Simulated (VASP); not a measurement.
# TeRu (F-43m) in VASP: single point with PBE

Aim: the single point of TeRu with PBE.

Program: VASP 6.6.1. These are calculated values, not measurements. Logs are shortened: lines on timing, memory, paths and dates and some standing lists are left out, and cuts for length are marked.

## 1. The cell of the first run

Symmetry: F-43m, No. 216, cubic system. The conventional cell has a = 6.228 Å, b = 6.228 Å, c = 6.228 Å, α = 90.00°, β = 90.00°, γ = 90.00°. Within 3.6 Å of Ru (site symmetry -43m) lie 4 Te at 2.70 Å. Within 3.6 Å of Te (site symmetry -43m) lie 4 Ru at 2.70 Å.

## 2. Single point, PBE, collinear spin, ferromagnetic start

The input, INCAR:

```
PREC     = Accurate       # precision mode
ENCUT    = 500            # plane-wave cutoff, eV
EDIFF    = 1E-6           # SCF threshold, eV
ISMEAR   = 0              # smearing method
SIGMA    = 0.05           # smearing width, eV
LREAL    = False          # projectors in reciprocal space
LASPH    = True           # aspherical terms in the spheres
NELM     = 200            # most SCF steps
ALGO     = Normal         # electronic algorithm
ISIF     = 2              # what is computed and relaxed
LWAVE    = False          # write WAVECAR
LCHARG   = True           # write CHGCAR
ISPIN    = 2              # spin polarisation
MAGMOM   = 4 0            # initial moments
LORBIT   = 11             # projections on sites
LMAXMIX  = 4              # l up to which the mixer works
GGA      = PE             # functional
LELF     = True           # ELF
LVHAR    = True         
NBANDS   = 21             # bands
GGA_COMPAT= False
```

The input, KPOINTS:

```
Automatic mesh
0
Gamma
  5 5 5
```

The input, POSCAR:

```
TeRu
1.0
    0.0000000000      3.1139297200      3.1139297200
    3.1139297200      0.0000000000      3.1139297200
    3.1139297200      3.1139297200      0.0000000000
Ru Te
1 1
Direct
    0.0000000000      0.0000000000      0.0000000000
    0.2500000000      0.2500000000      0.2500000000
```

Potentials or basis: VASP PAW PBE potentials, release 64 (Ru_pv, Te).

Launch:

```bash
> cat potpaw_PBE.64/Ru_pv/POTCAR potpaw_PBE.64/Te/POTCAR > POTCAR
> mpirun -np 1 vasp_std > vasp.out
```

OUTCAR:

```text
PREC = Accurate
   ENCUT = 500
   EDIFF = 1E-6
   ISMEAR = 0
   LREAL = False
   LASPH = True
   NELM = 200
   ISIF = 2
   ISPIN = 2
   LORBIT = 11
   GGA = PE

 ion  position               nearest neighbor table
   1  0.000  0.000  0.000-   2 2.70   2 2.70   2 2.70   2 2.70
   2  0.250  0.250  0.250-   1 2.70   1 2.70   1 2.70   1 2.70

  LATTYP: Found a face centered cubic cell.
 ALAT       =     6.2278594400

  Lattice vectors:

 A1 = (   0.0000000000,   3.1139297200,   3.1139297200)
 A2 = (   3.1139297200,   0.0000000000,   3.1139297200)
 A3 = (   3.1139297200,   3.1139297200,   0.0000000000)

Analysis of symmetry for initial positions (statically):
=====================================================================
 Subroutine PRICEL returns:
 Original cell was already a primitive cell.

 Routine SETGRP: Setting up the symmetry group for a
 face centered cubic supercell.

 Subroutine GETGRP returns: Found 24 space group operations
 (whereof 24 operations were pure point group operations)
 out of a pool of 48 trial point group operations.

The static configuration has the point symmetry T_d .

Analysis of symmetry for dynamics (positions and initial velocities):
=====================================================================
 Subroutine PRICEL returns:
 Original cell was already a primitive cell.

 Routine SETGRP: Setting up the symmetry group for a
 face centered cubic supercell.

 Subroutine GETGRP returns: Found 24 space group operations
 (whereof 24 operations were pure point group operations)
 out of a pool of 48 trial point group operations.

The dynamic configuration has the point symmetry T_d .

Analysis of structural, dynamic, and magnetic symmetry:
=====================================================================
 Subroutine PRICEL returns:
 Original cell was already a primitive cell.

 Routine SETGRP: Setting up the symmetry group for a
 face centered cubic supercell.

 Subroutine GETGRP returns: Found 24 space group operations
 (whereof 24 operations were pure point group operations)
 out of a pool of 48 trial point group operations.

The overall configuration has the point symmetry T_d .

 Subroutine INISYM returns: Found 24 space group operations
 (whereof 24 operations are pure point group operations),
 and found     1 'primitive' translations

----------------------------------------------------------------------------------------

                                     Primitive cell
[... 98 lines left out ...]
  Fermi-wavevector in a.u.,A,eV,Ry     =   1.132659  2.140416 17.455152  1.282917
  Thomas-Fermi vector in A             =   2.269361
   LORBIT       =     11    0 simple, 1 ext, 2 COOP (PROOUT), +10 PAW based schemes
   GGA     = PE    functional components
   LHFCALC =     F    Hartree Fock is set to
   AEXX    =    0.0000 exact exchange contribution
   IVDW    =     0    specifies the selected vdW correction
   LEPSILON=     F    determine dielectric tensor
   LRPA    =     F    only Hartree local field effects (RPA)
 spin polarized calculation
 Gauss-broadening in eV      SIGMA  =   0.05
  energy-cutoff  :      500.00
  volume of cell :       60.39
 maximum number of plane-waves:      1539
   NGX = 17   NGY = 17   NGZ = 17

 number of electron      19.9999995 magnetization      -0.0031351

 number of electron      19.9999995 magnetization       0.0004451

 Free energy of the ion-electron system (eV)
  ---------------------------------------------------
  ext. energy  EPLUGINS =         0.00000000
  ---------------------------------------------------
  free energy    TOTEN  =       -11.33261311 eV

  energy without entropy =      -11.33045156  energy(sigma->0) =      -11.33153233

 E-fermi :   5.0333     XC(G=0):  -9.3165

 val. band max:        4.8920925606   @ k =  -0.4000   0.4000   0.2000
 cond. band min:       5.0570043033   @ k =  -0.4000   0.4000   0.0000
 fundamental gap:      0.1649117427
 Fermi energy:         5.0332866028

 spin component 1

 k-point     1 :       0.0000    0.0000    0.0000
  band No.  band energies     occupation
      1     -36.8932      1.00000
      2     -36.8932      1.00000
      3     -36.8932      1.00000
      4      -6.8754      1.00000
      5       1.5658      1.00000
      6       1.5658      1.00000
[... 229 lines left out ...]
     20      17.7983      0.00000
     21      19.1289      0.00000
 Fermi energy:         5.0332866028

 spin component 2

 k-point     1 :       0.0000    0.0000    0.0000
  band No.  band energies     occupation
      1     -36.8929      1.00000
      2     -36.8929      1.00000
      3     -36.8929      1.00000
      4      -6.8754      1.00000
      5       1.5660      1.00000
      6       1.5660      1.00000
[... 229 lines left out ...]
     20      17.7983      0.00000
     21      19.1289      0.00000

------------------------ aborting loop because EDIFF is reached ----------------------------------------

  FORCE on cell =-STRESS in cart. coord.  units (eV):
  Direction    XX          YY          ZZ          XY          YZ          ZX
  --------------------------------------------------------------------------------------
  -------------------------------------------------------------------------------------
  Total       -3.9501110     -3.9501110     -3.9501110      0.0000000      0.0000000      0.0000000
  in kB     -104.8005261   -104.8005261   -104.8005261      0.0000000      0.0000000      0.0000000
  external PRESSURE =    -104.8005261 kB  Pullay stress =       0.0000000 kB

 VOLUME and BASIS-vectors are now :
 -----------------------------------------------------------------------------
  energy-cutoff  :      500.00
  volume of cell :       60.39
      direct lattice vectors                 reciprocal lattice vectors
     0.000000000  3.113929720  3.113929720    -0.160568813  0.160568813  0.160568813
     3.113929720  0.000000000  3.113929720     0.160568813 -0.160568813  0.160568813
     3.113929720  3.113929720  0.000000000     0.160568813  0.160568813 -0.160568813

 POSITION                                       TOTAL-FORCE (eV/Angst)
 -----------------------------------------------------------------------------------
      0.00000      0.00000      0.00000        -0.000000     -0.000000      0.000000
      1.55696      1.55696      1.55696         0.000000      0.000000     -0.000000
 -----------------------------------------------------------------------------------
    total drift:                               -0.000000     -0.000000     -0.000000

  FREE ENERGIE OF THE ION-ELECTRON SYSTEM (eV)
  ---------------------------------------------------
  free  energy   TOTEN  =       -11.3326131112 eV

  energy  without entropy=      -11.3304515587  energy(sigma->0) =      -11.33153233

 total charge

# of ion       s       p       d       tot
------------------------------------------
    1        0.273   6.101   6.113  12.487
    2        1.350   1.879   0.087   3.316
--------------------------------------------------
tot          1.623   7.981   6.199  15.803

 magnetization (x)

# of ion       s       p       d       tot
------------------------------------------
    1        0.000   0.000   0.000   0.000
    2        0.000  -0.000  -0.000  -0.000
--------------------------------------------------
tot          0.000  -0.000   0.000   0.000
```

OSZICAR:

```text
N       E                     dE             d eps       ncg     rms          rms(c)
DAV:   1     0.113895314149E+03    0.11390E+03   -0.10358E+04   960   0.816E+02
DAV:   2    -0.695368672143E+01   -0.12085E+03   -0.11616E+03   951   0.217E+02
DAV:   3    -0.102704015802E+02   -0.33167E+01   -0.32775E+01  1021   0.344E+01
DAV:   4    -0.103169183223E+02   -0.46517E-01   -0.46412E-01  1159   0.393E+00
DAV:   5    -0.103174723010E+02   -0.55398E-03   -0.55389E-03  1040   0.336E-01    0.116E+01
DAV:   6    -0.111524631804E+02   -0.83499E+00   -0.11087E+00   930   0.773E+00    0.546E+00
DAV:   7    -0.112376871070E+02   -0.85224E-01   -0.49505E-01   935   0.554E+00    0.287E+00
DAV:   8    -0.113116589476E+02   -0.73972E-01   -0.11324E-01   935   0.188E+00    0.126E+00
DAV:   9    -0.113303322673E+02   -0.18673E-01   -0.48146E-02   988   0.113E+00    0.722E-01
DAV:  10    -0.113325073069E+02   -0.21750E-02   -0.53743E-03   953   0.373E-01    0.365E-01
DAV:  11    -0.113324952342E+02    0.12073E-04   -0.36929E-04   985   0.989E-02    0.192E-01
DAV:  12    -0.113325883942E+02   -0.93160E-04   -0.43689E-04   935   0.117E-01    0.512E-02
DAV:  13    -0.113326038189E+02   -0.15425E-04   -0.22724E-05  1011   0.342E-02    0.247E-02
DAV:  14    -0.113326088462E+02   -0.50273E-05   -0.30690E-06   931   0.981E-03    0.121E-02
DAV:  15    -0.113326126862E+02   -0.38400E-05   -0.54856E-06   935   0.122E-02    0.339E-03
DAV:  16    -0.113326131112E+02   -0.42497E-06   -0.46042E-07   785   0.342E-03
   1 F= -.11332613E+02 E0= -.11331532E+02  d E =-.216155E-02  mag=     0.0000
```

Wall time 58 s (1 thread of Intel Xeon 8481C, shared host); peak memory 0.2 GiB.

Results:

| Quantity | Value |
| --- | --- |
| Free energy | -11.3326 eV |
| Pressure | -10.5 GPa |
| Band gap on the k mesh | zero (filled and empty bands overlap) |
| Net moment | 0.00 μB per cell |
| Valence electrons inside the program's atomic spheres | Ru 12.49; Te 3.32 |

Levels at points of the mesh, in eV from the Fermi level:
Spin up:
| k point | band 7 | band 8 | band 9 | band 10 | band 11 | band 12 | band 13 | band 14 |
| --- | --- | --- | --- | --- | --- | --- | --- | --- |
| (0.00, 0.00, 0.00) | -3.47 | -1.01 | -1.01 | 2.36 | 2.86 | 2.86 | 2.86 | 6.08 |
Spin down:
| k point | band 6 | band 7 | band 8 | band 9 | band 10 | band 11 | band 12 | band 13 | band 14 | band 15 |
| --- | --- | --- | --- | --- | --- | --- | --- | --- | --- | --- |
| (0.00, 0.00, 0.00) | -3.47 | -3.47 | -1.01 | -1.01 | 2.36 | 2.86 | 2.86 | 2.86 | 6.08 | 6.08 |

Caveat: the cell stands under tension; spin-orbit coupling is left out, which moves the levels of the heavy elements.

The gap in the log of VASP goes by the Fermi energy; the results here count the filled bands.